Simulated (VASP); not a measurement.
AlCo:

```
Al Co
1.0
     2.84090    0.01996   -0.04268
     0.03993    5.66480    0.02802
    -0.08536    0.02802    5.64885
Al Co
4 4
Direct
  0.51516 0.25147 0.24380
  0.49969 0.24090 0.74583
  0.49566 0.75751 0.24954
  0.50434 0.73963 0.74466
  0.96290 0.50005 0.49265
  0.98528 0.51800 0.99866
  0.00181 0.99561 0.50802
  0.03517 0.99683 0.01683
```

```yaml
Program: VASP 6.6.1
Task: relaxation of cell and atoms
Functional: PBE
Potentials_or_basis: VASP PAW PBE potentials, release 64 (Al, Co)
Cutoff: 600 eV
k_mesh: 8 × 4 × 4
Occupations: gaussian, width 0.1 eV
Spin: no spin polarisation
```

At the start: pressure 5.6 GPa; volume 11.36 Å³/atom.

Q: Where does the relaxation end?

A: Over 11 steps the energy falls by 51.4 meV/atom and the volume is 11.60 Å³/atom (+2.1 %); space group P1 (No. 1, to 0.1 Å) before, Pm-3m (No. 221, to 0.1 Å).

The path:
```tsv
step	energy change (eV)	largest force (eV/Å)	pressure (GPa)	volume (Å³)
1	0.0000	1.8409	5.58	90.88
2	-0.2882	0.4948	-5.67	96.15
3	-0.2958	0.5775	-4.27	95.35
4	-0.3902	0.2652	0.71	92.44
5	-0.3906	0.2491	1.01	92.28
6	-0.4085	0.1177	0.17	92.67
7	-0.4095	0.1185	-0.05	92.78
8	-0.4110	0.0502	0.00	92.75
9	-0.4113	0.0249	0.06	92.73
10	-0.4114	0.0151	-0.07	92.79
11	-0.4114	0.0115	-0.12	92.81
```

Final structure:
```cif
data_structure
_symmetry_space_group_name_H-M 'P 1'
_symmetry_Int_Tables_number 1
_cell_length_a 2.8523
_cell_length_b 5.7042
_cell_length_c 5.7043
_cell_angle_alpha 90.007
_cell_angle_beta 89.982
_cell_angle_gamma 90.000
_cell_volume 92.81
loop_
_atom_site_label
_atom_site_type_symbol
_atom_site_fract_x
_atom_site_fract_y
_atom_site_fract_z
_atom_site_occupancy
Al1 Al 0.50001 0.24991 0.24977 1
Al2 Al 0.50009 0.25004 0.75016 1
Al3 Al 0.50010 0.75003 0.25019 1
Al4 Al 0.49992 0.74994 0.74977 1
Co1 Co 0.00014 0.49992 0.49998 1
Co2 Co 0.99998 0.50021 0.00014 1
Co3 Co 0.99993 0.00017 0.50001 1
Co4 Co 0.99982 0.99978 0.99997 1
```

Caveat: the run has no spin polarisation.

Cost: the PBE cell relaxation behind this (8 atoms in its input) needed 36 min (wall time) on one MPI rank of Intel Xeon Platinum 8375C (Ice Lake). Command: `mpirun -np 1 vasp_std > vasp.out`. The host was shared with other jobs, which can slow a run.
